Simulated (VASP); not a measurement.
## Ti2Cl: single point with PBE

Ti2Cl:

```xyz
6
Lattice="3.1335 0.0000 0.0000 -1.5667 2.7137 0.0000 0.0000 0.0000 11.6214" Properties=species:S:1:pos:R:3 pbc="T T T"
Ti    0.0000    1.8091    4.7732
Ti    0.0000    1.8091    1.0375
Ti    1.5667    0.9046   10.5839
Ti    1.5667    0.9046    6.8482
Cl    0.0000    0.0000    2.9053
Cl    0.0000    0.0000    8.7160
```

```json
{
  "Program": "VASP 6.6.1",
  "Task": "single point",
  "Functional": "PBE",
  "Potentials or basis": "VASP PAW PBE potentials, release 64 (Ti_sv, Cl)",
  "Cutoff": "520 eV",
  "k mesh": "6 × 6 × 2",
  "Occupations": "gaussian, width 0.2 eV",
  "Spin": "collinear spin",
  "Starting moments": "[1.0, 1.0, 1.0, 1.0, 0.0, 0.0] μB"
}
```

The pressure is 0.6 GPa. The largest force is 0.088 eV/Å. The band gap on the k mesh is zero (filled and empty bands overlap) and the net moment is 0.00 μB per cell. The valence electrons inside the program's atomic spheres are Ti 10.24; Cl 5.13.

Forces on the atoms (eV/Å):
```
Ti   0.000  0.000  0.088
Ti   0.000  0.000 -0.088
Ti   0.000  0.000  0.088
Ti   0.000  0.000 -0.088
Cl   0.000  0.000  0.000
Cl   0.000  0.000  0.000
```

Levels at points of the mesh, in eV from the Fermi level:
Spin up:
| k point | band 27 | band 28 | band 29 | band 30 | band 31 | band 32 | band 33 | band 34 | band 35 | band 36 |
| --- | --- | --- | --- | --- | --- | --- | --- | --- | --- | --- |
| (0.00, 0.00, 0.00) | -2.70 | -1.57 | -0.06 | -0.06 | 0.05 | 0.05 | 0.15 | 0.15 | 0.31 | 0.68 |
| (0.50, 0.00, 0.00) | -1.87 | -1.55 | -1.31 | -1.13 | -0.17 | 0.01 | 0.57 | 0.78 | 1.34 | 1.70 |
| (0.00, 0.00, 0.50) | -1.92 | -1.92 | -0.03 | -0.03 | -0.03 | -0.03 | 0.43 | 0.43 | 0.43 | 0.43 |
| (0.50, 0.00, 0.50) | -1.75 | -1.75 | -1.20 | -1.20 | 0.17 | 0.17 | 0.30 | 0.30 | 1.54 | 1.54 |
Spin down:
| k point | band 29 | band 30 | band 31 | band 32 | band 33 | band 34 |
| --- | --- | --- | --- | --- | --- | --- |
| (0.00, 0.00, 0.00) | -0.06 | -0.06 | 0.05 | 0.05 | 0.15 | 0.15 |
| (0.50, 0.00, 0.00) | -1.31 | -1.13 | -0.17 | 0.01 | 0.57 | 0.78 |
| (0.00, 0.00, 0.50) | -0.03 | -0.03 | -0.03 | -0.03 | 0.43 | 0.43 |
| (0.50, 0.00, 0.50) | -1.20 | -1.20 | 0.17 | 0.17 | 0.30 | 0.30 |

Run time: 4.8 min on 1 thread of Intel Xeon 8259CL, with other jobs on the host, peak memory 0.29 GiB.

Caveat: the k points lie up to 0.39 Å⁻¹ apart, too coarse for converged energies and pressures of a metal.
